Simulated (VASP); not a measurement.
Set up this calculation in VASP 6.6.1, as the native input.

- Task: single point
- Functional: PBE
- Dispersion: D3(BJ)
- Potentials or basis: VASP PAW PBE potentials, release 64 (Zn, Cl)
- Cutoff: 400 eV
- k mesh: 9 × 9 × 1
- Occupations: gaussian, width 0.02 eV
- Spin: no spin polarisation
- Dipole correction: yes
- Further INCAR settings: ALGO = Normal; EDIFF = 1e-06; NBANDS = 20; NELMDL = -8

The structure of ZnCl2 lies in POSCAR:

```
ZnCl2
1.0
    3.3761224160      0.0000000000      0.0000000000
   -1.6880612080      2.9238077786      0.0000000000
    0.0000000000      0.0000000000     32.0000000000
Zn Cl
1 2
Direct
    0.0000000000      0.0000000000      0.5000000000
    0.3333333333      0.6666666667      0.5481750358
    0.3333333333      0.6666666667      0.4518249642
```

This cell differs from its parent crystal: biaxial strain -0.020, then relaxed in part.

These files were run (other wordings do the same):

INCAR

```
PREC = Accurate
ENCUT = 400
EDIFF = 1E-6
ISMEAR = 0
SIGMA = 0.02
LREAL = False
LASPH = True
NELM = 120
ALGO = Normal
ISIF = 2
LWAVE = False
LCHARG = False
LDIPOL = True
IDIPOL = 3
DIPOL = 0.5 0.5 0.500
GGA = PE
IVDW = 12
NBANDS = 20
GGA_COMPAT = False
NELMDL = -8
```

KPOINTS

```
Automatic mesh
0
Gamma
  9 9 1
```

Potentials or basis: VASP PAW PBE potentials, release 64 (Zn, Cl).

Command:

```sh
$ cat potpaw_PBE.64/Zn/POTCAR potpaw_PBE.64/Cl/POTCAR > POTCAR
$ mpirun -np 1 vasp_std > vasp.out
```

Results of the run:

```json
{
  "Largest force": "0.017 eV/Å",
  "Band gap on the k mesh": "3.67 eV",
  "Dispersion energy per atom": "-0.190 eV"
}
```

Caveat: the cell differs from its parent crystal (biaxial strain -0.020, then relaxed in part).

Run time: 2.2 min on 1 thread of Intel Xeon 8481C, with other jobs on the host, peak memory 0.35 GiB.
